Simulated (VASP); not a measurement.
# TaMn2N3 (P6/mmm) in VASP: a series of runs

TaMn2N3 is run at these levels: PBE; tasks: single point.

Program: VASP 6.6.1. These are calculated values, not measurements. Logs are shortened: lines on timing, memory, paths and dates and some standing lists are left out, and cuts for length are marked.

## 1. The cell of the first run

Symmetry: P6/mmm, No. 191, hexagonal system. Conventional cell: a = 5.783 Å, b = 5.783 Å, c = 2.693 Å, α = 90.00°, β = 90.00°, γ = 120.00°. Within 3.6 Å of Ta (site symmetry 6/mmm) lie 2 Ta at 2.69 Å and 6 N at 2.89 Å and 6 Mn at 3.34 Å. Within 2.2 Å of Mn (site symmetry -6m2) lie 3 N at 1.67 Å. N (site symmetry mmm) has 2 Mn at 1.67 Å within 2.2 Å.

## 2. Single point, PBE

INCAR

```
SYSTEM = TaMn2N3
PREC = Accurate
ENCUT = 520
EDIFF = 1E-7
ISMEAR = 0
SIGMA = 0.1
LREAL = .FALSE.
LASPH = .TRUE.
NELM = 100
ALGO = Normal
ISIF = 2
LWAVE = .FALSE.
LCHARG = .FALSE.
GGA = PE
NBANDS = 35
```

KPOINTS

```
regular mesh
0
G
  6 6 14
  0 0 0
```

POSCAR

```
TaMn2N3
1.0
    5.7833582529      0.0000000000      0.0000000000
   -2.8916791265      5.0085351662      0.0000000000
    0.0000000000      0.0000000000      2.6931629255
Ta Mn N
1 2 3
Direct
    0.0000000000      0.0000000000      0.5000000000
    0.3333333333      0.6666666667      0.5000000000
    0.6666666667      0.3333333333      0.5000000000
    0.5000000000      0.0000000000      0.5000000000
    0.0000000000      0.5000000000      0.5000000000
    0.5000000000      0.5000000000      0.5000000000
```

Potentials or basis: VASP PAW PBE potentials, release 64 (Ta_pv, Mn_pv, N).

Started as:

```sh
cat potpaw_PBE.64/Ta_pv/POTCAR potpaw_PBE.64/Mn_pv/POTCAR potpaw_PBE.64/N/POTCAR > POTCAR
mpirun -np 1 vasp_std > vasp.out
```

OUTCAR:

```text
SYSTEM = TaMn2N3
   PREC = Accurate
   ENCUT = 520
   EDIFF = 1E-7
   ISMEAR = 0
   LREAL = .FALSE.
   LASPH = .TRUE.
   NELM = 100
   ISIF = 2
   GGA = PE

 ion  position               nearest neighbor table
   1  0.000  0.000  0.500-   2 3.34   3 3.34   3 3.34   2 3.34   3 3.34   2 3.34
   2  0.333  0.667  0.500-   5 1.67   4 1.67   6 1.67   1 3.34   1 3.34   1 3.34
   3  0.667  0.333  0.500-   5 1.67   4 1.67   6 1.67   1 3.34   1 3.34   1 3.34
   4  0.500  0.000  0.500-   2 1.67   3 1.67
   5  0.000  0.500  0.500-   2 1.67   3 1.67
   6  0.500  0.500  0.500-   2 1.67   3 1.67

  LATTYP: Found a hexagonal cell.
 ALAT       =     5.7833582529
 C/A-ratio  =     0.4656745800

  Lattice vectors:

 A1 = (   5.7833582529,   0.0000000000,   0.0000000000)
 A2 = (  -2.8916791265,   5.0085351662,   0.0000000000)
 A3 = (   0.0000000000,   0.0000000000,   2.6931629255)

Analysis of symmetry for initial positions (statically):
=====================================================================
 Subroutine PRICEL returns:
 Original cell was already a primitive cell.

 Routine SETGRP: Setting up the symmetry group for a
 hexagonal supercell.

 Subroutine GETGRP returns: Found 24 space group operations
 (whereof 24 operations were pure point group operations)
 out of a pool of 24 trial point group operations.

The static configuration has the point symmetry D_6h.

Analysis of symmetry for dynamics (positions and initial velocities):
=====================================================================
 Subroutine PRICEL returns:
 Original cell was already a primitive cell.

 Routine SETGRP: Setting up the symmetry group for a
 hexagonal supercell.

 Subroutine GETGRP returns: Found 24 space group operations
 (whereof 24 operations were pure point group operations)
 out of a pool of 24 trial point group operations.

The dynamic configuration has the point symmetry D_6h.

 Subroutine INISYM returns: Found 24 space group operations
 (whereof 24 operations are pure point group operations),
 and found     1 'primitive' translations

----------------------------------------------------------------------------------------

                                     Primitive cell

  volume of cell :      78.0106

  direct lattice vectors                    reciprocal lattice vectors
     5.783358253  0.000000000  0.000000000     0.172909918  0.099829588  0.000000000
    -2.891679127  5.008535166  0.000000000     0.000000000  0.199659175  0.000000000
     0.000000000  0.000000000  2.693162925     0.000000000  0.000000000  0.371310622

  length of vectors
     5.783358253  5.783358253  2.693162925     0.199659175  0.199659175  0.371310622

  position of ions in fractional coordinates (direct lattice)
     0.000000000  0.000000000  0.500000000
     0.333333333  0.666666667  0.500000000
     0.666666667  0.333333333  0.500000000
     0.500000000  0.000000000  0.500000000
     0.000000000  0.500000000  0.500000000
     0.500000000  0.500000000  0.500000000

  ion indices of the primitive-cell ions
   primitive index   ion index
                 1           1
                 2           2
                 3           3
                 4           4
                 5           5
                 6           6

----------------------------------------------------------------------------------------

 KPOINTS: regular mesh

Automatic generation of k-mesh.
 Grid dimensions read from file:
 generate k-points for:    6    6   14

 Generating k-lattice:

  Cartesian coordinates                     Fractional coordinates (reciprocal lattice)
     0.028818320  0.016638265  0.000000000     0.166666667  0.000000000  0.000000000
     0.000000000  0.033276529  0.000000000     0.000000000  0.166666667  0.000000000
     0.000000000  0.000000000  0.026522187     0.000000000  0.000000000  0.071428571

  Length of vectors
     0.033276529  0.033276529  0.026522187

  Shift w.r.t. Gamma in fractional coordinates (k-lattice)
     0.000000000  0.000000000  0.000000000

 Subroutine IBZKPT returns following result:
 ===========================================

 Found     56 irreducible k-points:

 Following reciprocal coordinates:
            Coordinates               Weight
  0.000000  0.000000  0.000000      1.000000
  0.166667  0.000000  0.000000      6.000000
  0.333333  0.000000  0.000000      6.000000
  0.500000  0.000000  0.000000      3.000000
  0.166667  0.166667  0.000000      6.000000
  0.333333  0.166667  0.000000     12.000000
[... 16 lines left out ...]
  0.166667  0.000000  0.214286     12.000000
  0.333333  0.000000  0.214286     12.000000
 [... further k-points ...]
   k-points           NKPTS =     56   k-points in BZ     NKDIM =     56   number of bands    NBANDS=     35
   number of dos      NEDOS =    301   number of ions     NIONS =      6
   total plane-waves  NPLWV =  46080
   dimension x,y,z NGX =    48 NGY =   48 NGZ =   20
   dimension x,y,z NGXF=    96 NGYF=   96 NGZF=   40
   ions per type =               1   2   3
   NGX,Y,Z   is equivalent  to a cutoff of  13.80, 13.80, 12.35 a.u.
   NGXF,Y,Z  is equivalent  to a cutoff of  27.60, 27.60, 24.69 a.u.
 SYSTEM =  TaMn2N3
   PREC   = accura    normal or accurate (medium, high low for compatibility)
   ISTART =      0    job   : 0-new  1-cont  2-samecut
   ICHARG =      2    charge: 1-file 2-atom 10-const
   ISPIN  =      1    spin polarized calculation?
   LNONCOLLINEAR =      F non collinear calculations
   LSORBIT =      F    spin-orbit coupling
   LASPH  =      T    aspherical Exc in radial PAW
   ENCUT  =  520.0 eV  38.22 Ry    6.18 a.u.  10.75 10.75  5.01*2*pi/ulx,y,z
   NELM   =    100;   NELMIN=  2; NELMDL= -5     # of ELM steps
   EDIFF  = 0.1E-06   stopping-criterion for ELM
   LREAL  =      F    real-space projection
   EDIFFG = 0.1E-05   stopping-criterion for IOM
   NSW    =      0    number of steps for IOM
   IBRION =     -1    ionic relax: 0-MD 1-quasi-New 2-CG
   NFREE  =      0    steps in history (QN), initial steepest desc. (CG)
   ISIF   =      2    stress and relaxation
   ISYM   =      2    0-nonsym 1-usesym 2-fastsym
   POTIM  = 0.5000    time-step for ionic-motion
   TEBEG  =    0.0;   TEEND  =   0.0 temperature during run
   PSTRESS=    0.0 pullay stress
   NELECT =      52.0000    total number of electrons
   NUPDOWN=      -1.0000    fix difference up-down
   EMIN   =  10.00;   EMAX   =-10.00  energy-range for DOS
   EFERMI =   0.00;   METHOD = LEGACY
   ISMEAR =     0;   SIGMA  =   0.10  broadening in eV -4-tet -1-fermi 0-gaus
   EFERMI_NEDOS =   21; number of points for ismear=-14 and -15
   IALGO  =     38    algorithm
   IMIX   =      4    mixing-type and parameters
     AMIX     =   0.40;   BMIX     =  1.00
     AMIX_MAG =   1.60;   BMIX_MAG =  1.00
  volume/ion in A,a.u.               =      13.00        87.74
  Fermi-wavevector in a.u.,A,eV,Ry     =   1.430073  2.702446 27.825384  2.045108
  Thomas-Fermi vector in A             =   2.549958
   LORBIT       =      0    0 simple, 1 ext, 2 COOP (PROOUT), +10 PAW based schemes
   GGA     = PE    functional components
   LHFCALC =     F    Hartree Fock is set to
   AEXX    =    0.0000 exact exchange contribution
   IVDW    =     0    specifies the selected vdW correction
   LEPSILON=     F    determine dielectric tensor
   LRPA    =     F    only Hartree local field effects (RPA)
 non-spin polarized calculation
 Gauss-broadening in eV      SIGMA  =   0.10
  energy-cutoff  :      520.00
  volume of cell :       78.01
 maximum number of plane-waves:      2146
 NGX is ok and might be reduce to    48
   NGX = 21   NGY = 21   NGZ = 11

 number of electron      52.0000039 magnetization

 Free energy of the ion-electron system (eV)
  ---------------------------------------------------
  ext. energy  EPLUGINS =         0.00000000
  ---------------------------------------------------
  free energy    TOTEN  =       -50.94716749 eV

  energy without entropy =      -50.92993032  energy(sigma->0) =      -50.93854891

 E-fermi :   5.4811     XC(G=0): -11.3816

 val. band max:        5.4604642764   @ k =   0.1667   0.0000   0.1429
 cond. band min:       5.4824189423   @ k =   0.1667   0.0000   0.2143
 fundamental gap:      0.0219546659
 Fermi energy:         5.4810673875

 k-point     1 :       0.0000    0.0000    0.0000
  band No.  band energies     occupation
      1     -43.5923      2.00000
      2     -43.5923      2.00000
      3     -43.5758      2.00000
      4     -43.5758      2.00000
      5     -42.4890      2.00000
      6     -42.4850      2.00000
[... 27 lines left out ...]
     34       8.9862      0.00000
     35       8.9862      0.00000

 k-point     2 :       0.1667    0.0000    0.0000
  band No.  band energies     occupation
      1     -43.5927      2.00000
      2     -43.5915      2.00000
      3     -43.5767      2.00000
      4     -43.5755      2.00000
      5     -42.4888      2.00000
      6     -42.4852      2.00000
[... 27 lines left out ...]
     34       8.9924      0.00000
     35       9.0136      0.00000

 k-point     3 :       0.3333    0.0000    0.0000
  band No.  band energies     occupation
      1     -43.5935      2.00000
      2     -43.5896      2.00000
      3     -43.5786      2.00000
      4     -43.5748      2.00000
      5     -42.4881      2.00000
      6     -42.4858      2.00000
[... 27 lines left out ...]
     34       8.9664      0.00000
     35       9.1360      0.00000
[... 723 lines left out ...]
 k-point    23 :       0.1667    0.0000    0.2143
  band No.  band energies     occupation
      1     -43.5859      2.00000
      2     -43.5848      2.00000
      3     -43.5704      2.00000
      4     -43.5693      2.00000
      5     -42.5544      2.00000
      6     -42.5503      2.00000
[... 27 lines left out ...]
     34       7.7558      0.00000
     35       7.8888      0.00000

 k-point    24 :       0.3333    0.0000    0.2143
  band No.  band energies     occupation
      1     -43.5867      2.00000
      2     -43.5829      2.00000
      3     -43.5723      2.00000
      4     -43.5685      2.00000
      5     -42.5537      2.00000
      6     -42.5510      2.00000
[... 27 lines left out ...]
     34       7.4361      0.00000
     35       7.8909      0.00000

 [... further k-points ...]
[... 5 lines left out ...]
  --------------------------------------------------------------------------------------
  -------------------------------------------------------------------------------------
  Total        0.2116522      0.2116522     -0.0516125     -0.0000000      0.0000000     -0.0000000
  in kB        4.3469028      4.3469028     -1.0600157     -0.0000000      0.0000000     -0.0000000
  external PRESSURE =       2.5445966 kB  Pullay stress =       0.0000000 kB

 VOLUME and BASIS-vectors are now :
 -----------------------------------------------------------------------------
  energy-cutoff  :      520.00
  volume of cell :       78.01
      direct lattice vectors                 reciprocal lattice vectors
     5.783358253  0.000000000  0.000000000     0.172909918  0.099829588  0.000000000
    -2.891679127  5.008535166  0.000000000     0.000000000  0.199659175  0.000000000
     0.000000000  0.000000000  2.693162925     0.000000000  0.000000000  0.371310622

 POSITION                                       TOTAL-FORCE (eV/Angst)
 -----------------------------------------------------------------------------------
      0.00000      0.00000      1.34658        -0.000000      0.000000      0.000000
     -0.00000      3.33902      1.34658         0.000000      0.000000      0.000000
      2.89168      1.66951      1.34658         0.000000     -0.000000     -0.000000
      2.89168      0.00000      1.34658        -0.000000      0.000000      0.000000
     -1.44584      2.50427      1.34658        -0.000000      0.000000      0.000000
      1.44584      2.50427      1.34658        -0.000000      0.000000      0.000000
 -----------------------------------------------------------------------------------
    total drift:                               -0.000000      0.000000     -0.000000

  FREE ENERGIE OF THE ION-ELECTRON SYSTEM (eV)
  ---------------------------------------------------
  free  energy   TOTEN  =       -50.9471674946 eV

  energy  without entropy=      -50.9299303205  energy(sigma->0) =      -50.93854891
```

It took 3.8 min on 1 thread of Oxide Virtual Turin-like, shared host; peak memory 0.26 GiB.

Results:

- Free energy: -50.9472 eV
- Pressure: 0.3 GPa
- Band gap on the k mesh: zero (band 26 reaches 6.52 eV, above the bottom of band 27 at 4.41 eV)

Levels at points of the mesh, in eV from the Fermi level:
```
           k point  band 22  band 23  band 24  band 25  band 26  band 27  band 28  band 29  band 30  band 31
(0.00, 0.00, 0.00)    -2.26    -2.22    -1.95    -1.95    -0.78    -0.36    -0.36    -0.28     1.12     1.12
(0.50, 0.00, 0.00)    -2.51    -2.38    -2.00    -0.34     0.15     0.42     1.20     1.57     1.66     1.68
(0.00, 0.00, 0.50)    -2.44    -1.66    -1.11    -1.11    -1.07    -1.07     1.18     1.61     1.77     1.77
(0.50, 0.00, 0.50)    -1.68    -1.61    -1.58    -0.51     0.02     0.62     0.98     1.73     1.94     2.00
```

Caveat: spin-orbit coupling is left out, which moves the levels of the heavy elements; the run has no spin polarisation.

(Part 1 of 2 ends here.)
